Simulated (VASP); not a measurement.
# Al2GaAs3 (P3m1) in VASP: further runs

Al2GaAs3 is run at these levels: PBE, PBE0; tasks: relaxation of cell and atoms, single point.

Everything below comes from runs of VASP 6.6.1. Logs are shortened: lines on timing, memory, paths and dates and some standing lists are left out, and cuts for length are marked.

## (1) The cell of the first run

It takes space group P3m1 (No. 156, trigonal). The conventional cell has a = 3.851 Å, b = 3.851 Å, c = 9.432 Å, α = 90.00°, β = 90.00°, γ = 120.00°. Al (site symmetry 3m) has 4 As at 2.36 Å within 3.1 Å. Within 3.1 Å of Al (site symmetry 3m) lie 4 As at 2.36 Å. Ga (site symmetry 3m) has 4 As at 2.36 Å within 3.1 Å. Within 3.1 Å of As (site symmetry 3m) lie 4 Al at 2.36 Å. Within 3.1 Å of As (site symmetry 3m) lie 3 Al at 2.36 Å and 1 Ga at 2.36 Å. Within 3.1 Å of As (site symmetry 3m) lie 3 Ga at 2.36 Å and 1 Al at 2.36 Å.

## (2) Relaxation of cell and atoms, PBE

The input, INCAR:

```
PREC = Accurate
ENCUT = 500
EDIFF = 1E-7
ISMEAR = -1
SIGMA = 0.02
LREAL = False
LASPH = True
NELM = 120
ALGO = Normal
ISIF = 3
LWAVE = False
LCHARG = False
GGA = PE
IBRION = 2
NSW = 80
EDIFFG = -0.005
GGA_COMPAT = False
NELMIN = 4
```

The input, KPOINTS:

```
Automatic mesh
0
Gamma
  12 12 4
```

The input, POSCAR:

```
Al2GaAs3
1.0
    3.8506523088      0.0000000000      0.0000000000
   -1.9253261544      3.3347627205      0.0000000000
    0.0000000000      0.0000000000      9.4321333333
Al Ga As
2 1 3
Direct
    0.0000000000      0.0000000000      0.0000000000
    0.6666666667      0.3333333333      0.6666666667
    0.3333333333      0.6666666667      0.3333333333
    0.6666666667      0.3333333333      0.9166666667
    0.3333333333      0.6666666667      0.5833333333
    0.0000000000      0.0000000000      0.2500000000
```

Potentials or basis: VASP PAW PBE potentials, release 64 (Al, Ga_d, As).

The run is started by

```
$ cat potpaw_PBE.64/Al/POTCAR potpaw_PBE.64/Ga_d/POTCAR potpaw_PBE.64/As/POTCAR > POTCAR
$ mpirun -np 1 vasp_std > vasp.out
```

OUTCAR:

```text
PREC = Accurate
   ENCUT = 500
   EDIFF = 1E-7
   ISMEAR = -1
   LREAL = False
   LASPH = True
   NELM = 120
   ISIF = 3
   GGA = PE
   IBRION = 2
   NSW = 80
   EDIFFG = -0.005
   NELMIN = 4

 ion  position               nearest neighbor table
   1  0.000  0.000  0.000-   4 2.36   4 2.36   6 2.36   4 2.36
   2  0.667  0.333  0.667-   5 2.36   4 2.36   5 2.36   5 2.36
   3  0.333  0.667  0.333-   6 2.36   6 2.36   5 2.36   6 2.36
   4  0.667  0.333  0.917-   1 2.36   1 2.36   2 2.36   1 2.36
   5  0.333  0.667  0.583-   2 2.36   3 2.36   2 2.36   2 2.36
   6  0.000  0.000  0.250-   3 2.36   3 2.36   1 2.36   3 2.36

  LATTYP: Found a hexagonal cell.
 ALAT       =     3.8506523088
 C/A-ratio  =     2.4494897427

  Lattice vectors:

 A1 = (   3.8506523088,   0.0000000000,   0.0000000000)
 A2 = (  -1.9253261544,   3.3347627205,   0.0000000000)
 A3 = (   0.0000000000,   0.0000000000,   9.4321333333)

Analysis of symmetry for initial positions (statically):
=====================================================================
 Subroutine PRICEL returns:
 Original cell was already a primitive cell.

 Routine SETGRP: Setting up the symmetry group for a
 hexagonal supercell.

 Subroutine GETGRP returns: Found  6 space group operations
 (whereof  6 operations were pure point group operations)
 out of a pool of 24 trial point group operations.

The static configuration has the point symmetry C_3v.

Analysis of symmetry for dynamics (positions and initial velocities):
=====================================================================
 Subroutine PRICEL returns:
 Original cell was already a primitive cell.

 Routine SETGRP: Setting up the symmetry group for a
 hexagonal supercell.

 Subroutine GETGRP returns: Found  6 space group operations
 (whereof  6 operations were pure point group operations)
 out of a pool of 24 trial point group operations.

The dynamic configuration has the point symmetry C_3v.

 Subroutine INISYM returns: Found  6 space group operations
 (whereof  6 operations are pure point group operations),
 and found     1 'primitive' translations

----------------------------------------------------------------------------------------

                                     Primitive cell

  volume of cell :     121.1181

  direct lattice vectors                    reciprocal lattice vectors
     3.850652309  0.000000000  0.000000000     0.259696259  0.149935705  0.000000000
    -1.925326154  3.334762721  0.000000000     0.000000000  0.299871410  0.000000000
     0.000000000  0.000000000  9.432133333     0.000000000  0.000000000  0.106020554

  length of vectors
     3.850652309  3.850652309  9.432133333     0.299871410  0.299871410  0.106020554

  position of ions in fractional coordinates (direct lattice)
     0.000000000  0.000000000  0.000000000
     0.666666667  0.333333333  0.666666667
     0.333333333  0.666666667  0.333333333
     0.666666667  0.333333333  0.916666667
     0.333333333  0.666666667  0.583333333
     0.000000000  0.000000000  0.250000000

  ion indices of the primitive-cell ions
   primitive index   ion index
                 1           1
                 2           2
                 3           3
                 4           4
                 5           5
                 6           6

----------------------------------------------------------------------------------------

 KPOINTS: Automatic mesh

Automatic generation of k-mesh.
 Grid dimensions read from file:
 generate k-points for:   12   12    4

 Generating k-lattice:

  Cartesian coordinates                     Fractional coordinates (reciprocal lattice)
     0.021641355  0.012494642  0.000000000     0.083333333  0.000000000  0.000000000
     0.000000000  0.024989284  0.000000000     0.000000000  0.083333333  0.000000000
     0.000000000  0.000000000  0.026505138     0.000000000  0.000000000  0.250000000

  Length of vectors
     0.024989284  0.024989284  0.026505138

  Shift w.r.t. Gamma in fractional coordinates (k-lattice)
     0.000000000  0.000000000  0.000000000

 Subroutine IBZKPT returns following result:
 ===========================================

 Found     69 irreducible k-points:

 Following reciprocal coordinates:
            Coordinates               Weight
  0.000000  0.000000  0.000000      1.000000
  0.083333 -0.000000  0.000000      6.000000
  0.166667  0.000000  0.000000      6.000000
  0.250000 -0.000000  0.000000      6.000000
  0.333333 -0.000000  0.000000      6.000000
  0.416667 -0.000000  0.000000      6.000000
[... 16 lines left out ...]
  0.166667  0.000000  0.250000      6.000000
  0.000000  0.166667  0.250000      6.000000
 [... further k-points ...]
   k-points           NKPTS =     69   k-points in BZ     NKDIM =     69   number of bands    NBANDS=     21
   number of dos      NEDOS =    301   number of ions     NIONS =      6
   total plane-waves  NPLWV =  54880
   dimension x,y,z NGX =    28 NGY =   28 NGZ =   70
   dimension x,y,z NGXF=    56 NGYF=   56 NGZF=  140
   ions per type =               2   1   3
   NGX,Y,Z   is equivalent  to a cutoff of  12.09, 12.09, 12.34 a.u.
   NGXF,Y,Z  is equivalent  to a cutoff of  24.18, 24.18, 24.68 a.u.
 SYSTEM =  unknown system
   PREC   = accura    normal or accurate (medium, high low for compatibility)
   ISTART =      0    job   : 0-new  1-cont  2-samecut
   ICHARG =      2    charge: 1-file 2-atom 10-const
   ISPIN  =      1    spin polarized calculation?
   LNONCOLLINEAR =      F non collinear calculations
   LSORBIT =      F    spin-orbit coupling
   LASPH  =      T    aspherical Exc in radial PAW
   ENCUT  =  500.0 eV  36.75 Ry    6.06 a.u.   7.02  7.02 17.20*2*pi/ulx,y,z
   NELM   =    120;   NELMIN=  4; NELMDL= -5     # of ELM steps
   EDIFF  = 0.1E-06   stopping-criterion for ELM
   LREAL  =      F    real-space projection
   EDIFFG = -.5E-02   stopping-criterion for IOM
   NSW    =     80    number of steps for IOM
   IBRION =      2    ionic relax: 0-MD 1-quasi-New 2-CG
   NFREE  =      1    steps in history (QN), initial steepest desc. (CG)
   ISIF   =      3    stress and relaxation
   ISYM   =      2    0-nonsym 1-usesym 2-fastsym
   POTIM  = 0.5000    time-step for ionic-motion
   TEBEG  =    0.0;   TEEND  =   0.0 temperature during run
   PSTRESS=    0.0 pullay stress
   NELECT =      34.0000    total number of electrons
   NUPDOWN=      -1.0000    fix difference up-down
   EMIN   =  10.00;   EMAX   =-10.00  energy-range for DOS
   EFERMI =   0.00;   METHOD = LEGACY
   ISMEAR =    -1;   SIGMA  =   0.02  broadening in eV -4-tet -1-fermi 0-gaus
   EFERMI_NEDOS =   21; number of points for ismear=-14 and -15
   IALGO  =     38    algorithm
   IMIX   =      4    mixing-type and parameters
     AMIX     =   0.40;   BMIX     =  1.00
     AMIX_MAG =   1.60;   BMIX_MAG =  1.00
  volume/ion in A,a.u.               =      20.19       136.22
  Fermi-wavevector in a.u.,A,eV,Ry     =   1.071926  2.025646 15.633435  1.149025
  Thomas-Fermi vector in A             =   2.207681
   LORBIT       =      0    0 simple, 1 ext, 2 COOP (PROOUT), +10 PAW based schemes
   GGA     = PE    functional components
   LHFCALC =     F    Hartree Fock is set to
   AEXX    =    0.0000 exact exchange contribution
   IVDW    =     0    specifies the selected vdW correction
   LEPSILON=     F    determine dielectric tensor
   LRPA    =     F    only Hartree local field effects (RPA)
 conjugate gradient relaxation of ions
 non-spin polarized calculation
  energy-cutoff  :      500.00
  volume of cell :      121.12
 maximum number of plane-waves:      3098
   NGX = 13   NGY = 13   NGZ = 35

--------------------------------------- Ionic step        1  -------------------------------------------

 number of electron      33.9999993 magnetization

 Free energy of the ion-electron system (eV)
  ---------------------------------------------------
  ext. energy  EPLUGINS =         0.00000000
  ---------------------------------------------------
  free energy    TOTEN  =       -26.23230967 eV

  energy without entropy =      -26.23230967  energy(sigma->0) =      -26.23230967

 E-fermi :   5.3976     XC(G=0):  -9.7037

 val. band max:        5.0062093918   @ k =   0.0000   0.0000   0.0000
 cond. band min:       6.1685105231   @ k =   0.5000  -0.0000   0.0000
 fundamental gap:      1.1623011313
 Fermi energy:         5.3976139175

 k-point     1 :       0.0000    0.0000    0.0000
  band No.  band energies     occupation
      1      -9.8020      2.00000
      2      -9.7209      2.00000
      3      -9.7209      2.00000
      4      -9.6274      2.00000
      5      -9.6274      2.00000
      6      -7.9661      2.00000
[... 550 lines left out ...]
      5      -9.6265      2.00000
      6      -7.5908      2.00000
[... 13 lines left out ...]
     20       8.3571      0.00000
     21       9.4439      0.00000

 [... further k-points ...]
[... 5 lines left out ...]
  --------------------------------------------------------------------------------------
  -------------------------------------------------------------------------------------
  Total       10.9245150     10.9245150     10.9674275      0.0000000      0.0000000      0.0000000
  in kB      144.5118871    144.5118871    145.0795434      0.0000000      0.0000000      0.0000000
  external PRESSURE =     144.7011058 kB  Pullay stress =       0.0000000 kB
[... 305 lines left out ...]
  energy  without entropy=      -27.0402783322  energy(sigma->0) =      -27.04027833

--------------------------------------- Ionic step        9  -------------------------------------------

 number of electron      33.9999998 magnetization

 Free energy of the ion-electron system (eV)
  ---------------------------------------------------
  ext. energy  EPLUGINS =         0.00000000
  ---------------------------------------------------
  free energy    TOTEN  =       -27.04029884 eV

  energy without entropy =      -27.04029884  energy(sigma->0) =      -27.04029884

 E-fermi :   3.9897     XC(G=0):  -9.0530

 val. band max:        3.5651340891   @ k =   0.0000   0.0000   0.0000
 cond. band min:       4.5003138528   @ k =   0.0000   0.0000   0.0000
 fundamental gap:      0.9351797637
 Fermi energy:         3.9897095982

 k-point     1 :       0.0000    0.0000    0.0000
  band No.  band energies     occupation
      1     -10.9542      2.00000
      2     -10.9135      2.00000
      3     -10.9135      2.00000
      4     -10.8554      2.00000
      5     -10.8554      2.00000
      6      -8.3762      2.00000
[... 550 lines left out ...]
      5     -10.8548      2.00000
      6      -8.0720      2.00000
[... 13 lines left out ...]
     20       6.4876      0.00000
     21       7.4523      0.00000

 [... further k-points ...]
[... 5 lines left out ...]
  --------------------------------------------------------------------------------------
  -------------------------------------------------------------------------------------
  Total       -0.0055889     -0.0055889     -0.0072325      0.0000000      0.0000000      0.0000000
  in kB       -0.0631922     -0.0631922     -0.0817752      0.0000000      0.0000000      0.0000000
  external PRESSURE =      -0.0693865 kB  Pullay stress =       0.0000000 kB
[... 21 lines left out ...]
  FREE ENERGIE OF THE ION-ELECTRON SYSTEM (eV)
  ---------------------------------------------------
  free  energy   TOTEN  =       -27.0402988410 eV

  energy  without entropy=      -27.0402988410  energy(sigma->0) =      -27.04029884

 reached required accuracy - stopping structural energy minimisation
```

Run time: 20 min. Hardware: 1 thread of Intel Xeon 8259CL, shared host; peak memory 0.36 GiB.

Results:

```
Free energy                           : -27.0403 eV
Relaxed volume                        : 23.62 Å³/atom
Relaxed cell                          : a = 4.058 Å, b = 4.058 Å, c = 9.937 Å, α = 90.00°, β = 90.00°, γ = 120.00°
Space group after relaxing (to 0.1 Å) : P3m1 (No. 156)
Energy gained by relaxing             : 134.7 meV/atom
Ionic steps                           : 9
Pressure after relaxing               : 0.0 GPa
Largest force after relaxing          : 0.004 eV/Å
Band gap on the k mesh                : 0.94 eV
```

Forces on the atoms (eV/Å):
```
Al   0.000  0.000 -0.004
Al   0.000  0.000  0.004
Ga   0.000  0.000  0.000
As   0.000  0.000 -0.002
As   0.000  0.000  0.000
As   0.000  0.000  0.001
```

The path:
```tsv
step	energy change (eV)	largest force (eV/Å)	pressure (GPa)	volume (Å³)
1	0.0000	0.0807	14.47	121.12
2	-0.5608	0.0582	-5.05	155.97
3	-0.8076	0.0546	0.00	141.68
4	-0.8073	0.0546	-0.19	142.11
5	-0.8078	0.0310	0.05	141.57
6	-0.8078	0.0312	0.05	141.58
7	-0.8079	0.0189	0.03	141.63
8	-0.8080	0.0155	0.00	141.69
9	-0.8080	0.0036	-0.01	141.70
```

Final structure:
```xyz
6
Lattice="4.0578 0.0000 0.0000 -2.0289 3.5142 0.0000 0.0000 0.0000 9.9370" Properties=species:S:1:pos:R:3 pbc="T T T"
Al    0.0000    0.0000    9.9330
Al    2.0289    1.1714    6.6232
Ga    0.0000    2.3428    3.3156
As    2.0289    1.1714    9.1096
As    0.0000    2.3428    5.8059
As    0.0000    0.0000    2.4766
```

Levels at points of the mesh, in eV from the valence-band top:
| k point | band 15 | band 16 | band 17 | band 18 | band 19 | band 20 |
| --- | --- | --- | --- | --- | --- | --- |
| (0.00, 0.00, 0.00) | -0.03 | 0.00 | 0.00 | 0.94 | 1.88 | 2.03 |
| (0.50, 0.00, 0.00) | -2.14 | -1.39 | -1.31 | 1.47 | 1.98 | 2.62 |
| (0.00, 0.00, 0.50) | -0.43 | -0.18 | -0.18 | 1.38 | 2.16 | 2.45 |
| (0.50, 0.00, 0.50) | -1.98 | -0.91 | -0.91 | 1.52 | 1.95 | 2.14 |

Caveat: the volume moved by over 15 % at a fixed basis, so the end points are rough.

## (3) Single point, PBE0

This run uses another cell than the first one, of 22.84 Å³/atom.

The input, POSCAR:

```
Al2GaAs3
1.0
    4.0144160066      0.0000000000      0.0000000000
   -2.0072080033      3.4765862431      0.0000000000
    0.0000000000      0.0000000000      9.8195723058
Al Ga As
2 1 3
Direct
    0.0000000000      0.0000000000     -0.0001912993
    0.6666666667      0.3333333333      0.6661112577
    0.3333333333      0.6666666667      0.3337193875
    0.6666666667      0.3333333333      0.9167200139
    0.3333333333      0.6666666667      0.5837413677
    0.0000000000      0.0000000000      0.2498992724
```

The input, INCAR.step1:

```
  ALGO = Normal
  EDIFF = 1E-5
  ENCUT = 400
  GGA = PE
  GGA_COMPAT = F
  ISIF = 2
  ISMEAR = 0
  KPAR = 4
  LASPH = T
  LREAL = F
  LWAVE = T
  NBANDS = 26
  NELM = 120
  PREC = Accurate
  SIGMA = 0.01
```

The input, INCAR.step2:

```
  AEXX = 0.25
  ALGO = Normal
  EDIFF = 1E-6
  ENCUT = 400
  GGA = PE
  GGA_COMPAT = F
  ISIF = 2
  ISMEAR = 0
  ISTART = 1
  KPAR = 4
  LASPH = T
  LCHARG = T
  LHFCALC = T
  LREAL = F
  LVHAR = T
  LWAVE = F
  NBANDS = 26
  NELM = 120
  PREC = Accurate
  PRECFOCK = Normal
  SIGMA = 0.01
```

The input, KPOINTS:

```
k-points
0
Gamma
  6 6 2
```

Potentials or basis: VASP PAW PBE potentials, release 64 (Al, Ga_d, As).

The run is started by

```
$ cat potpaw_PBE.64/Al/POTCAR potpaw_PBE.64/Ga_d/POTCAR potpaw_PBE.64/As/POTCAR > POTCAR
$ cp INCAR.step1 INCAR
$ mpirun -np 4 vasp_std > vasp.out
$ cp INCAR.step2 INCAR
$ mpirun -np 4 vasp_std > vasp.out
```

Wall time 24 min (4 MPI ranks of Intel Xeon Platinum 8259CL at 2.50GHz (Skylake/Cascade Lake), shared host); peak memory 0.26 GiB.

It converged, with:

```
Free energy            : -34.4317 eV
Pressure               : -0.1 GPa
Largest force          : 0.022 eV/Å
Band gap on the k mesh : 2.62 eV
```

Forces in eV/Å, atoms in the order of the input:
```
Al   0.000  0.000  0.003
Al   0.000  0.000  0.022
Ga   0.000  0.000 -0.017
As   0.000  0.000 -0.007
As   0.000  0.000  0.015
As   0.000  0.000 -0.015
```

Levels at points of the mesh, in eV from the valence-band top:
| k point | band 13 | band 14 | band 15 | band 16 | band 17 | band 18 | band 19 | band 20 | band 21 | band 22 |
| --- | --- | --- | --- | --- | --- | --- | --- | --- | --- | --- |
| (0.00, 0.00, 0.00) | -0.80 | -0.80 | -0.03 | 0.00 | 0.00 | 2.62 | 3.51 | 3.59 | 5.59 | 5.59 |
| (0.50, 0.00, 0.00) | -2.60 | -2.56 | -2.40 | -1.60 | -1.50 | 2.72 | 3.36 | 4.13 | 4.25 | 6.12 |
| (0.00, 0.00, 0.50) | -1.08 | -0.50 | -0.50 | -0.20 | -0.20 | 2.92 | 3.79 | 4.10 | 6.05 | 6.05 |
| (0.50, 0.00, 0.50) | -3.22 | -2.33 | -2.27 | -1.05 | -1.04 | 3.04 | 3.27 | 3.48 | 5.03 | 5.08 |

Caveat: the PAW data sets were made with another functional, which shifts forces and pressure a little.
